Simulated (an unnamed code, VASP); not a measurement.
Two plane-wave programs on BaTiO3

Contents of INCAR:

```
ALGO = Normal ; EDIFF = 1E-6
ENCUT = 1340 ; GGA = PE
GGA_COMPAT = F ; ISIF = 2
ISMEAR = 0 ; LASPH = T
LCHARG = F ; LREAL = F
LWAVE = F ; NBANDS = 28
NELM = 120 ; PREC = Accurate
SIGMA = 0.02
```

The input KPOINTS:

```
k-points
0
Gamma
  8 8 6
```

File POSCAR:

```
BaTiO3
1.0
    4.1050132901      0.0000000000      0.0000000000
    0.0000000000      4.1050132901      0.0000000000
    0.0000000000      0.0000000000      4.3264971309
Ba Ti O
1 1 3
Direct
    0.5000000000      0.5000000000      0.6048510521
    0.0000000000      0.0000000000      0.1145402535
    0.0000000000      0.5000000000      0.0574081972
    0.5000000000      0.0000000000      0.0574081972
    0.0000000000      0.0000000000      0.5257892901
```

Input for the unnamed code:

```yaml
crystal:
  lattice:
    - [4.1050132901, 0.0, 0.0]
    - [0.0, 4.1050132901, 0.0]
    - [0.0, 0.0, 4.3264971309]
  atoms:
    - { symbol: Ba, position: [0.5, 0.5, 0.6048510521] }
    - { symbol: Ti, position: [0.0, 0.0, 0.1145402535] }
    - { symbol: O, position: [0.0, 0.5, 0.0574081972] }
    - { symbol: O, position: [0.5, 0.0, 0.0574081972] }
    - { symbol: O, position: [0.0, 0.0, 0.5257892901] }
basis:
  ecutwfc: 420
kpoints:
  mp_grid: { grid: [8, 8, 6] }
  band_path: { path: [VBM, CBM], npoints: 2 }
hamiltonian:
  xc: pbe
scf:
  occupations: { method: gaussian, width: 0.02 }
output:
  forces: true
  stress: true
  eigenvalues: true
checkpoint:
  read: start.run
  write: ck
  compress: false
  write_wavefunctions: false
  write_every: 100000
```

Alike in both runs: task single point; functional PBE; k mesh 8 × 8 × 6; occupations gaussian, width 0.02 eV; no spin polarisation.

```csv
,VASP,unnamed code
version,VASP 6.6.1,unnamed code
potentials or method,"VASP PAW PBE potentials, release 64 (Ba_sv, Ti_sv, O_h)","scalar-relativistic, plane waves, PAW"
plane-wave cutoff (eV),1340,420
valence electrons in the cell,40,40
```

```csv
,VASP,unnamed code,unnamed code less VASP
gap on the k mesh at the Fermi level (eV),1.71,1.75,+0.044
least direct gap on the mesh (eV),2.28,2.31,+0.033
pressure (GPa),-7.7,-8.7,-1.02
"traceless stress, the component that is largest in VASP (GPa)",3.49,3.39,-0.094
rms of the force components (eV/Å),0.030,0.003,-0.0268
```

Atom by atom the forces differ by 0.032 eV/Å (rms over components). The functional is the same, so the differences come from potentials, cutoffs and numerics.

Spin-orbit coupling is off throughout.

How long it took:

|  | unnamed code | VASP |
| --- | --- | --- |
| wall time | 23 s | not given |
| run on | 1 thread | 1 core |
| processor | Arm Neoverse V2 | AMD EPYC 9R45 (Zen 5) |
| launch command | `dft run input.yaml --threads 1 --pin off --max-ram 2560MiB --backend cpu --events-out ev --progress --plain --runs-dir out` | `mpirun -np 1 vasp_std > vasp.out` |

Each time is that of a single run on a host shared with other jobs, which can slow it. A time includes anything else that the run computed. The unnamed code was a development build.
